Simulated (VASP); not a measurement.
# ZrSi15C15 (a cell with a defect): single point with PBE

The system is ZrSi15C15 (a cell with a defect).

```
Si Zr C
1.0
    -4.37971    4.37971   -4.37971
     4.37971    4.37971    4.37971
     4.37971   -4.37971   -4.37971
Si Zr C
15 1 15
Direct
  0.01523 0.01438 0.75341
  0.97041 0.25097 0.48979
  0.00556 0.49806 0.25404
  0.00000 0.72595 0.99730
  0.23892 0.98452 0.48412
  0.25449 0.49936 0.99778
  0.25744 0.75490 0.75044
  0.49857 0.00325 0.25328
  0.50554 0.24957 0.99900
  0.51614 0.51377 0.76641
  0.51034 0.76151 0.50445
  0.74545 0.99561 0.00094
  0.75189 0.25024 0.74776
  0.75769 0.50963 0.50334
  0.75152 0.74777 0.25070
  0.22854 0.22907 0.21026
  0.00022 0.25689 0.74945
  0.00997 0.51336 0.50894
  0.99020 0.73222 0.23953
  0.25900 0.00122 0.74865
  0.11480 0.14092 0.39172
  0.26277 0.53218 0.25569
  0.25227 0.75429 0.99659
  0.50305 0.01031 0.50553
  0.53345 0.25892 0.25590
  0.50292 0.49657 0.99814
  0.50697 0.74850 0.74759
  0.72807 0.98281 0.23723
  0.75988 0.24682 0.99718
  0.74926 0.50177 0.74701
  0.76243 0.76267 0.51070
```

* Program: VASP 6.6.1
* Task: single point
* Functional: PBE
* Potentials or basis: VASP PAW PBE potentials, release 64 (Si, Zr_sv, C)
* Cutoff: 520 eV
* k mesh: 1 × 1 × 1
* Occupations: fermi-dirac, width 0.01 eV
* Spin: no spin polarisation

The pressure is 6.0 GPa and the largest force is 3.306 eV/Å.

Forces on the atoms (eV/Å):
```
Si  -0.049  0.044  0.108
Si  -0.465 -0.422  0.150
Si  -0.085 -0.077 -0.052
Si   0.211 -0.019  0.419
Si   0.134  0.127  0.437
Si   0.049  0.019  0.103
Si  -0.119 -0.095  0.139
Si   0.018 -0.206  0.194
Si  -0.049  0.038  0.048
Si   0.186 -0.153 -0.075
Si   0.041  0.039  0.058
Si  -0.038 -0.317 -0.021
Si  -0.009 -0.101  0.066
Si  -0.052  0.123 -0.058
Si   0.167  0.280  0.152
Zr  -0.422  0.518  0.358
C    0.129 -0.079  0.039
C   -0.355 -0.187 -0.035
C   -0.270 -0.145  0.012
C   -0.050 -0.025  0.022
C    0.313  1.108 -3.099
C    0.053  0.060  0.139
C    0.133 -0.166  0.335
C    0.097 -0.144  0.076
C    0.068  0.054 -0.058
C    0.146  0.014 -0.003
C   -0.180 -0.102  0.042
C    0.298 -0.048  0.379
C   -0.024 -0.139 -0.097
C    0.064 -0.115  0.206
C    0.057  0.115  0.019
```

Stress tensor (GPa, compression positive):
```
 6.51  0.43  0.86
 0.43  6.57 -1.75
 0.86 -1.75  5.00
```

Levels at points of the mesh, in eV from the Fermi level:
```
           k point  band 62  band 63  band 64  band 65  band 66  band 67  band 68  band 69  band 70  band 71
(0.00, 0.00, 0.00)    -1.87    -1.72    -1.66    -0.89    -0.24     0.25     0.66     0.79     0.90     1.67
```

It took 59 s on 1 thread of AMD EPYC 7R43 64-Core Processor (Zen 3), on a shared host, peak memory 0.36 GiB.

Caveat: the k points lie up to 1.01 Å⁻¹ apart.
